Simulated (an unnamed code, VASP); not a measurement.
HfOs in VASP and in the unnamed code

```
CELL_PARAMETERS angstrom
3.23900 -0.01620 -0.01620
-0.01620 3.23900 -0.01620
-0.01620 -0.01620 3.23900
ATOMIC_POSITIONS crystal
Hf 0.00000 0.00000 0.00000
Os 0.50000 0.50000 0.50000
```

Change from the starting cell: equal xy, yz and zx shear strains of -1 %, crystal datasets.

Alike in both runs: task electric field gradients; functional PBEsol; k mesh 10 × 10 × 10; occupations fermi-dirac, width 0.05 eV; no spin polarisation.

|  | VASP | unnamed code |
| --- | --- | --- |
| version | VASP 6.6.1 | unnamed code |
| potentials or method | VASP PAW PBE potentials, release 64 (Hf_pv, Os), cutoff 520 eV | all-electron PAW with datasets made for the crystal, scalar-relativistic |

The unnamed code gave:

* pressure (GPa): -3.5
* traceless stress, the component that is largest in VASP (GPa): 1.15
* size of Vzz on the site where it differs most (V/Å²): 7.2

Task: Which values does VASP return?

Result: Pressure (GPa): -4.4; traceless stress, the component that is largest in VASP (GPa): 1.13; size of Vzz on the site where it differs most (V/Å²): 0.3.

VASP's potentials were made for PBE, not for PBEsol. The unnamed code ran all-electron here, and VASP with PAW potentials.

Neither program's run includes spin-orbit coupling.

Run times:

|  | VASP | unnamed code |
| --- | --- | --- |
| wall time | not given | 55 s |
| run on | 1 core | 1 thread |
| processor | Intel Xeon Platinum 8259CL (Skylake/Cascade Lake) | Intel Xeon Platinum 8488C (Sapphire Rapids) |
| launch command | `mpirun -np 1 vasp_std > vasp.out` | `dft run input.yaml --threads 1 --pin off --max-ram 3072MiB --backend cpu --events-out ev --progress --plain --runs-dir out` |

Each time is that of a single run on a shared host, so it is rough. A time includes anything else that the run computed. The unnamed code was a development build.
